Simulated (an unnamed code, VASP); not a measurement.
## Re: VASP beside the unnamed code

```
Re
1.0
     2.73919    0.00000    0.00000
    -1.36959    2.37221    0.00000
     0.00000    0.00000    4.41187
Re
2
Direct
  0.33333 0.66667 0.25000
  0.66667 0.33333 0.75000
```

Alike in both runs: task single point; functional LDA; k mesh 13 × 13 × 7; occupations methfessel-paxton of order 1, width 0.2 eV; no spin polarisation.

|  | VASP | unnamed code |
| --- | --- | --- |
| version | VASP 6.6.1 | unnamed code |
| potentials or method | VASP PAW LDA potentials, release 64 (Re), cutoff 600 eV | plane waves (420 eV) with PAW, scalar-relativistic |
| valence electrons in the cell | 14 | 30 |

|  | VASP | unnamed code | unnamed code less VASP |
| --- | --- | --- | --- |
| pressure (GPa) | 1.4 | -0.3 | -1.68 |
| traceless stress, the component that is largest in VASP (GPa) | 0.04 | 0.14 | +0.097 |

LDA's correlation is that of Perdew and Zunger in VASP and of Perdew and Wang (1992) in the unnamed code. VASP's potentials hold 14 valence electrons a cell and the unnamed code's 30, so a difference there can come from the potentials and not from the codes.

Spin-orbit coupling is off throughout.

How long it took:

- unnamed code: 0.65 s of wall time on 2 threads of an Intel Xeon 6975P-C (Granite Rapids), started by `dft run input.yaml --threads 2 --pin off --max-ram 5120MiB --backend cpu --events-out ev --progress --plain --runs-dir out`.

Each time is that of a single run on a host shared with other jobs, which can slow it. A time includes anything else that the run computed. The unnamed code was a development build. These times show the scale of the cost.
